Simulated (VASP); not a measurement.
Set up this calculation in VASP 6.6.1, as the native input.

- Task: single point
- Functional: PBE
- Dispersion: D3(BJ)
- Potentials or basis: VASP PAW PBE potentials, release 64 (H)
- Cutoff: 520 eV
- k mesh: 1 × 1 × 1
- Occupations: gaussian, width 0.01 eV
- Spin: no spin polarisation
- Dipole correction: no
- Further INCAR settings: ALGO = Normal; EDIFF = 1e-06; NBANDS = 8

The structure of H2 lies in POSCAR:

```
H
1.0
   11.0000000000      0.0000000000      0.0000000000
    0.0000000000     11.5000000000      0.0000000000
    0.0000000000      0.0000000000     12.0000000000
H
2
Direct
    0.4545454545      0.4782608696      0.4666548893
    0.4545454545      0.4782608696      0.5291784441
```

One way to write it, as run:

INCAR

```
SYSTEM = H
  PREC = Accurate
  ENCUT = 520
  EDIFF = 1E-6
  ISMEAR = 0
  SIGMA = 0.01
  LREAL = .FALSE.
  LASPH = .TRUE.
  NELM = 100
  ALGO = Normal
  ISIF = 2
  LWAVE = .FALSE.
  LCHARG = .FALSE.
  GGA = PE
  IVDW = 12
  NBANDS = 8
```

KPOINTS

```
Automatic mesh
0
G
  1 1 1
  0 0 0
```

Potentials or basis: VASP PAW PBE potentials, release 64 (H).

The run is started by

```sh
$ cat potpaw_PBE.64/H/POTCAR > POTCAR
$ mpirun -np 1 vasp_gam > vasp.out
```

Results of the run:

| Item | Value |
| --- | --- |
| Largest force | 0.011 eV/Å |
| Gap between the frontier levels | 10.18 eV |
| Dispersion energy per atom | -0.001 eV |

Wall time 70 s on 1 thread of Intel(R) Xeon(R) Platinum 8259CL CPU @ 2.50GHz (Skylake/Cascade Lake) (shared host), peak memory 1 GiB.
